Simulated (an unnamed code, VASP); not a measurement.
**Two plane-wave programs on Nb3Sn**

```xyz
8
Lattice="5.2208 0.0000 0.0000 0.0000 5.2208 0.0000 0.0000 0.0000 5.2208" Properties=species:S:1:pos:R:3 pbc="T T T"
Nb    1.3052    0.0000    2.6104
Nb    2.6104    3.9156    0.0000
Nb    3.9156    0.0000    2.6104
Nb    2.6104    1.3052    0.0000
Nb    0.0000    2.6104    3.9156
Nb    0.0000    2.6104    1.3052
Sn    0.0000    0.0000    0.0000
Sn    2.6104    2.6104    2.6104
```

Alike in both runs: functional LDA; k mesh 8 × 8 × 8; occupations gaussian, width 0.1 eV; no spin polarisation.

The unnamed code relaxed the structure, and its values are those at the end. VASP's run is a single point on that final structure, the one shown.

|  | VASP | unnamed code |
| --- | --- | --- |
| version | VASP 6.6.1 | unnamed code |
| potentials or method | VASP PAW LDA potentials, release 64 (Nb_sv, Sn_d) | scalar-relativistic, plane waves, PAW |
| plane-wave cutoff (eV) | 590 | 420 |
| valence electrons in the cell | 106 | 106 |

|  | VASP | unnamed code | unnamed code less VASP |
| --- | --- | --- | --- |
| gap on the k mesh at the Fermi level (eV) | none | none | - |
| pressure (GPa) | 0.1 | 0.0 | -0.09 |

LDA's correlation is that of Perdew and Zunger in VASP and of Perdew and Wang (1992) in the unnamed code. A gap of «none» marks a metal or a gap that the smearing closes.

Run times:

- unnamed code: 132 s of wall time on 2 threads of an AMD EPYC (Zen 3), started by `dft run input.yaml --threads 2 --pin off --max-ram 5120MiB --backend cpu --events-out ev --progress --plain --runs-dir out`.

Each run was timed once on a shared host, so it is rough. The unnamed code's time covers its whole relaxation, of 6 steps. The unnamed code was a development build.
